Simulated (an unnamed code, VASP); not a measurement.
Given: the input of a run of VASP 6.6.1 on Ru.

File INCAR:

```
SYSTEM = Ru
PREC     = Accurate       ! precision mode
ENCUT    = 560            ! plane-wave cutoff, eV
EDIFF    = 1E-7           ! SCF threshold, eV
ISMEAR   = -1             ! smearing method
SIGMA    = 0.05           ! smearing width, eV
LREAL    = .False.        ! projectors in reciprocal space
LASPH    = .True.         ! aspherical terms in the spheres
NELM     = 120            ! most SCF steps
ALGO     = Normal         ! electronic algorithm
ISIF     = 3              ! what is computed and relaxed
LWAVE    = .False.        ! write WAVECAR
LCHARG   = .False.        ! write CHGCAR
GGA      = B5             ! functional
ALDAX    = 1.0          
AGGAX    = 1.0          
AGGAC    = 1.0          
ALDAC    = 0.0          
IBRION   = 2              ! ionic algorithm
NSW      = 60             ! ionic steps
EDIFFG   = -0.01          ! ionic threshold
GGA_COMPAT= .False.      
NELMIN   = 4
```

Contents of KPOINTS:

```
Automatic mesh
0
Gamma
  11 11 6
  0 0 0
```

Contents of POSCAR:

```
Ru
1.0
    2.7058000000      0.0000000000      0.0000000000
   -1.3529000000      2.3432915376      0.0000000000
    0.0000000000      0.0000000000      4.2819000000
Ru
2
Direct
    0.6666666667      0.3333333333      0.7500000000
    0.3333333333      0.6666666667      0.2500000000
```

Potentials or basis: VASP PAW PBE potentials, release 64 (Ru_sv).

The run is started by

```bash
$ cat potpaw_PBE.64/Ru_sv/POTCAR > POTCAR
$ mpirun -np 1 vasp_std > vasp.out
```

Translate it to the unnamed code. Potentials there: unnamed-code PAW.

As run (the cutoff follows the program's own potentials):

Contents of input.yaml:

```yaml
crystal:
  lattice:
    - [2.7058, 0.0, 0.0]
    - [-1.3529, 2.3432915376, 0.0]
    - [0.0, 0.0, 4.2819]
  atoms:
    - { symbol: Ru, position: [0.6666666667, 0.3333333333, 0.75] }
    - { symbol: Ru, position: [0.3333333333, 0.6666666667, 0.25] }
hamiltonian:
  xc: blyp
  pseudopotentials: { kind: paw }
kpoints:
  mp_grid: { grid: [11, 11, 6] }
scf:
  occupations: { method: fermi_dirac, width: 0.05 }
output:
  forces: true
  stress: true
  eigenvalues: true
relax:
  f_tol: 0.01
  max_steps: 40
  cell: { stress_tol: 0.05 }
```

Potentials or basis: unnamed-code PAW.

Launch:

```sh
$ dft run input.yaml --threads 2 --pin off --max-ram 5632MiB --backend cpu --events-out ev --progress --plain --runs-dir out
```

Both were run:

|  | VASP | unnamed code | unnamed code less VASP |
| --- | --- | --- | --- |
| gap on the k mesh at the Fermi level, each at its own relaxed structure (eV) | none | none | - |
| relaxed volume (Å³/atom) | 14.43 | 14.42 | -0.014 |
| relaxed length of the cell vector where the two differ most in proportion (Å) | 4.361 | 4.360 | -0.0015 |

VASP's potentials were made for PBE, not for BLYP. A gap of «none» marks a metal or a gap that the smearing closes.

Noted on the unnamed code's run: the plane-wave basis is chosen anew once the cell has moved, so the energies of steps on either side of that aren't comparable.

Run times:

|  | VASP | unnamed code |
| --- | --- | --- |
| wall time | not given | 5.6 s |
| run on | 1 core | 2 threads |
| processor | AMD EPYC 7R43 (Zen 3) | Arm Neoverse V2 |
| launch command | `mpirun -np 1 vasp_std > vasp.out` | `dft run input.yaml --threads 2 --pin off --max-ram 5632MiB --backend cpu --events-out ev --progress --plain --runs-dir out` |

Each run was timed once on a shared host, so it is rough. The unnamed code's time covers its whole relaxation, of 6 steps. The unnamed code was a development build. These times show the scale of the cost.
